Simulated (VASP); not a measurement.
# BeS2 (I4_1md) in VASP: single point with PBE

Aim: the single point of BeS2 with PBE.

Everything below comes from runs of VASP 6.6.1. Logs are shortened: lines on timing, memory, paths and dates and some standing lists are left out, and cuts for length are marked.

**1. The cell of the first run**

The typed cell holds 6 atoms: a = 5.057 Å, b = 5.057 Å, c = 5.057 Å, α = 125.14°, β = 125.14°, γ = 81.30°.

The cell was generated, and may not be a known phase.

**2. Single point, PBE**

Contents of INCAR:

```
SYSTEM = BeS2
  PREC = Accurate
  ENCUT = 600
  EDIFF = 1E-6
  ISMEAR = 0
  SIGMA = 0.2
  LREAL = .FALSE.
  LASPH = .TRUE.
  NELM = 120
  ALGO = Normal
  ISIF = 2
  LWAVE = .FALSE.
  LCHARG = .TRUE.
  GGA = PE
  LELF = .TRUE.
  LVHAR = .TRUE.
  NBANDS = 23
  GGA_COMPAT = .FALSE.
```

Contents of KPOINTS:

```
regular mesh
0
G
  4 4 4
  0 0 0
```

Contents of POSCAR:

```
BeS2
1.0
   -2.3296284683      2.3296284683      3.8369746427
    2.3296284683     -2.3296284683      3.8369746427
    2.3296284683      2.3296284683     -3.8369746427
Be S
2 4
Direct
    0.0566556396      0.0566556396      0.0000000000
    0.8066556396      0.3066556396      0.5000000000
    0.7670708727      0.7670708727      0.0000000000
    0.5170708727      0.0170708727      0.5000000000
    0.3467106077      0.3467106077      0.0000000000
    0.0967106077      0.5967106077      0.5000000000
```

Potentials or basis: VASP PAW PBE potentials, release 64 (Be, S).

Command:

```
> cat potpaw_PBE.64/Be/POTCAR potpaw_PBE.64/S/POTCAR > POTCAR
> mpirun -np 1 vasp_std > vasp.out
```

OUTCAR:

```text
SYSTEM = BeS2
   PREC = Accurate
   ENCUT = 600
   EDIFF = 1E-6
   ISMEAR = 0
   LREAL = .FALSE.
   LASPH = .TRUE.
   NELM = 120
   ISIF = 2
   GGA = PE

 ion  position               nearest neighbor table
   1  0.057  0.057  0.000-   3 2.22   5 2.23   4 2.35   4 2.35   6 2.35   6 2.35
   2  0.807  0.307  0.500-   4 2.22   6 2.23   3 2.35   3 2.35   5 2.35   5 2.35
   3  0.767  0.767  0.000-   1 2.22   2 2.35   2 2.35   6 2.67   6 2.67
   4  0.517  0.017  0.500-   2 2.22   1 2.35   1 2.35   5 2.67   5 2.67
   5  0.347  0.347  0.000-   1 2.23   2 2.35   2 2.35   4 2.67   4 2.67
   6  0.097  0.597  0.500-   2 2.23   1 2.35   1 2.35   3 2.67   3 2.67

  LATTYP: Found a body centered tetragonal cell.
 ALAT       =     4.6592569366
 C/A-ratio  =     1.6470328616

  Lattice vectors:

 A1 = (  -2.3296284683,   2.3296284683,   3.8369746427)
 A2 = (   2.3296284683,  -2.3296284683,   3.8369746427)
 A3 = (   2.3296284683,   2.3296284683,  -3.8369746427)

Analysis of symmetry for initial positions (statically):
=====================================================================
 Subroutine PRICEL returns:
 Original cell was already a primitive cell.

 Routine SETGRP: Setting up the symmetry group for a
 body centered tetragonal supercell.

 Subroutine GETGRP returns: Found  8 space group operations
 (whereof  4 operations were pure point group operations)
 out of a pool of 16 trial point group operations.

The static configuration has the point symmetry C_2v.
 The point group associated with its full space group is C_4v.

Analysis of symmetry for dynamics (positions and initial velocities):
=====================================================================
 Subroutine PRICEL returns:
 Original cell was already a primitive cell.

 Routine SETGRP: Setting up the symmetry group for a
 body centered tetragonal supercell.

 Subroutine GETGRP returns: Found  8 space group operations
 (whereof  4 operations were pure point group operations)
 out of a pool of 16 trial point group operations.

The dynamic configuration has the point symmetry C_2v.
 The point group associated with its full space group is C_4v.

 Subroutine INISYM returns: Found  8 space group operations
 (whereof  4 operations are pure point group operations),
 and found     1 'primitive' translations

----------------------------------------------------------------------------------------

                                     Primitive cell

  volume of cell :      83.2956

  direct lattice vectors                    reciprocal lattice vectors
    -2.329628468  2.329628468  3.836974643     0.000000000  0.214626498  0.130310999
     2.329628468 -2.329628468  3.836974643     0.214626498  0.000000000  0.130310999
     2.329628468  2.329628468 -3.836974643     0.214626498  0.214626498  0.000000000

  length of vectors
     5.057342386  5.057342386  5.057342386     0.251088610  0.251088610  0.303527704

  position of ions in fractional coordinates (direct lattice)
     0.056655640  0.056655640  0.000000000
     0.806655640  0.306655640  0.500000000
     0.767070873  0.767070873  0.000000000
     0.517070873  0.017070873  0.500000000
     0.346710608  0.346710608  0.000000000
     0.096710608  0.596710608  0.500000000

  ion indices of the primitive-cell ions
   primitive index   ion index
                 1           1
                 2           2
                 3           3
                 4           4
                 5           5
                 6           6

----------------------------------------------------------------------------------------

 KPOINTS: regular mesh

Automatic generation of k-mesh.
 Grid dimensions read from file:
 generate k-points for:    4    4    4

 Generating k-lattice:

  Cartesian coordinates                     Fractional coordinates (reciprocal lattice)
     0.000000000  0.053656625  0.032577750     0.250000000  0.000000000  0.000000000
     0.053656625  0.000000000  0.032577750     0.000000000  0.250000000  0.000000000
     0.053656625  0.053656625  0.000000000     0.000000000  0.000000000  0.250000000

  Length of vectors
     0.062772153  0.062772153  0.075881926

  Shift w.r.t. Gamma in fractional coordinates (k-lattice)
     0.000000000  0.000000000  0.000000000

 Subroutine IBZKPT returns following result:
 ===========================================

 Found     13 irreducible k-points:

 Following reciprocal coordinates:
            Coordinates               Weight
  0.000000  0.000000  0.000000      1.000000
  0.250000 -0.000000  0.000000      8.000000
  0.500000 -0.000000  0.000000      4.000000
  0.250000  0.250000  0.000000      8.000000
  0.500000  0.250000  0.000000     16.000000
 -0.250000  0.250000  0.000000      4.000000
  0.500000  0.500000  0.000000      2.000000
  0.250000  0.250000  0.250000      2.000000
 -0.250000  0.250000  0.250000      4.000000
  0.500000  0.500000  0.250000      4.000000
 -0.250000  0.500000  0.250000      8.000000
 -0.250000 -0.250000  0.250000      2.000000
  0.500000  0.500000  0.500000      1.000000
   k-points           NKPTS =     13   k-points in BZ     NKDIM =     13   number of bands    NBANDS=     23
   number of dos      NEDOS =    301   number of ions     NIONS =      6
   total plane-waves  NPLWV =  64000
   dimension x,y,z NGX =    40 NGY =   40 NGZ =   40
   dimension x,y,z NGXF=    80 NGYF=   80 NGZF=   80
   ions per type =               2   4
   NGX,Y,Z   is equivalent  to a cutoff of  13.15, 13.15, 13.15 a.u.
   NGXF,Y,Z  is equivalent  to a cutoff of  26.30, 26.30, 26.30 a.u.
 SYSTEM =  BeS2
   PREC   = accura    normal or accurate (medium, high low for compatibility)
   ISTART =      0    job   : 0-new  1-cont  2-samecut
   ICHARG =      2    charge: 1-file 2-atom 10-const
   ISPIN  =      1    spin polarized calculation?
   LNONCOLLINEAR =      F non collinear calculations
   LSORBIT =      F    spin-orbit coupling
   LASPH  =      T    aspherical Exc in radial PAW
   ENCUT  =  600.0 eV  44.10 Ry    6.64 a.u.  10.10 10.10 10.10*2*pi/ulx,y,z
   NELM   =    120;   NELMIN=  2; NELMDL= -5     # of ELM steps
   EDIFF  = 0.1E-05   stopping-criterion for ELM
   LREAL  =      F    real-space projection
   EDIFFG = 0.1E-04   stopping-criterion for IOM
   NSW    =      0    number of steps for IOM
   IBRION =     -1    ionic relax: 0-MD 1-quasi-New 2-CG
   NFREE  =      0    steps in history (QN), initial steepest desc. (CG)
   ISIF   =      2    stress and relaxation
   ISYM   =      2    0-nonsym 1-usesym 2-fastsym
   POTIM  = 0.5000    time-step for ionic-motion
   TEBEG  =    0.0;   TEEND  =   0.0 temperature during run
   PSTRESS=    0.0 pullay stress
   NELECT =      28.0000    total number of electrons
   NUPDOWN=      -1.0000    fix difference up-down
   EMIN   =  10.00;   EMAX   =-10.00  energy-range for DOS
   EFERMI =   0.00;   METHOD = LEGACY
   ISMEAR =     0;   SIGMA  =   0.20  broadening in eV -4-tet -1-fermi 0-gaus
   EFERMI_NEDOS =   21; number of points for ismear=-14 and -15
   IALGO  =     38    algorithm
   IMIX   =      4    mixing-type and parameters
     AMIX     =   0.40;   BMIX     =  1.00
     AMIX_MAG =   1.60;   BMIX_MAG =  1.00
  volume/ion in A,a.u.               =      13.88        93.68
  Fermi-wavevector in a.u.,A,eV,Ry     =   1.138291  2.151059 17.629166  1.295707
  Thomas-Fermi vector in A             =   2.274996
   LORBIT       =      0    0 simple, 1 ext, 2 COOP (PROOUT), +10 PAW based schemes
   GGA     = PE    functional components
   LHFCALC =     F    Hartree Fock is set to
   AEXX    =    0.0000 exact exchange contribution
   IVDW    =     0    specifies the selected vdW correction
   LEPSILON=     F    determine dielectric tensor
   LRPA    =     F    only Hartree local field effects (RPA)
 non-spin polarized calculation
 Gauss-broadening in eV      SIGMA  =   0.20
  energy-cutoff  :      600.00
  volume of cell :       83.30
 maximum number of plane-waves:      2812
   NGX = 21   NGY = 21   NGZ = 21

 number of electron      28.0000001 magnetization

 Free energy of the ion-electron system (eV)
  ---------------------------------------------------
  ext. energy  EPLUGINS =         0.00000000
  ---------------------------------------------------
  free energy    TOTEN  =       -23.47164571 eV

  energy without entropy =      -23.42271015  energy(sigma->0) =      -23.44717793

 E-fermi :   6.8469     XC(G=0): -10.7044

 val. band max:        6.8019742001   @ k =   0.2500   0.2500   0.2500
 cond. band min:       6.9366174617   @ k =  -0.2500   0.2500   0.2500
 fundamental gap:      0.1346432617
 Fermi energy:         6.8469173136

 k-point     1 :       0.0000    0.0000    0.0000
  band No.  band energies     occupation
      1      -9.0180      2.00000
      2      -5.3394      2.00000
      3      -5.0443      2.00000
      4      -3.8767      2.00000
      5       1.3215      2.00000
      6       1.8351      2.00000
[... 15 lines left out ...]
     22      15.4500      0.00000
     23      16.3097      0.00000

 k-point     2 :       0.2500   -0.0000    0.0000
  band No.  band energies     occupation
      1      -8.5857      2.00000
      2      -5.8040      2.00000
      3      -5.3243      2.00000
      4      -4.3859      2.00000
      5       0.9008      2.00000
      6       1.1981      2.00000
[... 15 lines left out ...]
     22      14.5494      0.00000
     23      14.9929      0.00000

 k-point     3 :       0.5000   -0.0000    0.0000
  band No.  band energies     occupation
      1      -7.6360      2.00000
      2      -7.0056      2.00000
      3      -5.3817      2.00000
      4      -4.8571      2.00000
      5       0.6137      2.00000
      6       1.5319      2.00000
[... 15 lines left out ...]
     22      13.8662      0.00000
     23      14.6902      0.00000
[... 209 lines left out ...]
 k-point    12 :      -0.2500   -0.2500    0.2500
  band No.  band energies     occupation
      1      -8.5575      2.00000
      2      -5.7356      2.00000
      3      -5.1791      2.00000
      4      -4.7967      2.00000
      5       0.3034      2.00000
      6       0.3034      2.00000
[... 15 lines left out ...]
     22      14.1784      0.00000
     23      16.0585      0.00000

 k-point    13 :       0.5000    0.5000    0.5000
  band No.  band energies     occupation
      1      -7.2597      2.00000
      2      -7.2597      2.00000
      3      -5.2806      2.00000
      4      -5.2806      2.00000
      5      -0.2293      2.00000
      6      -0.2293      2.00000
[... 15 lines left out ...]
     22      13.2743      0.00000
     23      14.0143      0.00000

------------------------ aborting loop because EDIFF is reached ----------------------------------------

  FORCE on cell =-STRESS in cart. coord.  units (eV):
  Direction    XX          YY          ZZ          XY          YZ          ZX
  --------------------------------------------------------------------------------------
  -------------------------------------------------------------------------------------
  Total        0.1365656      0.1365656      0.3187487      0.0000000      0.0000000      0.0000000
  in kB        2.6268151      2.6268151      6.1310766      0.0000000      0.0000000      0.0000000
  external PRESSURE =       3.7949023 kB  Pullay stress =       0.0000000 kB

 VOLUME and BASIS-vectors are now :
 -----------------------------------------------------------------------------
  energy-cutoff  :      600.00
  volume of cell :       83.30
      direct lattice vectors                 reciprocal lattice vectors
    -2.329628468  2.329628468  3.836974643     0.000000000  0.214626498  0.130310999
     2.329628468 -2.329628468  3.836974643     0.214626498  0.000000000  0.130310999
     2.329628468  2.329628468 -3.836974643     0.214626498  0.214626498  0.000000000

 POSITION                                       TOTAL-FORCE (eV/Angst)
 -----------------------------------------------------------------------------------
      0.00000      0.00000      0.43477        -0.000000     -0.000000      0.005571
      0.00000      2.32963      2.35326        -0.000000     -0.000000      0.005571
      0.00000      0.00000      5.88646         0.000000      0.000000     -0.078934
      0.00000      2.32963      0.13100        -0.000000     -0.000000     -0.078934
      0.00000      0.00000      2.66064        -0.000000     -0.000000      0.073364
      2.32963      0.00000      0.74215         0.000000      0.000000      0.073364
 -----------------------------------------------------------------------------------
    total drift:                               -0.000000     -0.000000     -0.000069

  FREE ENERGIE OF THE ION-ELECTRON SYSTEM (eV)
  ---------------------------------------------------
  free  energy   TOTEN  =       -23.4716457122 eV

  energy  without entropy=      -23.4227101532  energy(sigma->0) =      -23.44717793
```

It took 26 s on 1 thread of Intel Xeon (Emerald Rapids), shared host; peak memory 0.24 GiB.

What came out:

| Quantity | Value |
| --- | --- |
| Free energy | -23.4716 eV |
| Pressure | 0.4 GPa |
| Largest force | 0.079 eV/Å |
| Band gap on the k mesh | zero (bands 14 and 15 overlap by 0.68 eV) |

Forces in eV/Å, atoms in the order of the input:
```
Be   0.000  0.000  0.006
Be   0.000  0.000  0.006
S    0.000  0.000 -0.079
S    0.000  0.000 -0.079
S    0.000  0.000  0.073
S    0.000  0.000  0.073
```

Levels at points of the mesh, in eV from the Fermi level:
```tsv
k point	band 12	band 13	band 14	band 15	band 16	band 17
(0.00, 0.00, 0.00)	-3.69	-3.69	0.60	1.56	1.76	1.76
(0.50, 0.00, 0.00)	-1.34	-0.85	-0.40	0.09	0.25	4.71
(0.50, 0.50, 0.00)	-1.31	-0.35	-0.35	0.85	0.85	4.01
(0.50, 0.50, 0.50)	-2.29	-2.24	-2.24	0.52	0.52	2.96
```

Caveat: the k points lie up to 0.39 Å⁻¹ apart, too coarse for converged energies and pressures of a metal; semilocal functionals underestimate gaps, and a narrow one can read as zero.

The gap in the log of VASP goes by the Fermi energy; the results here count the filled bands.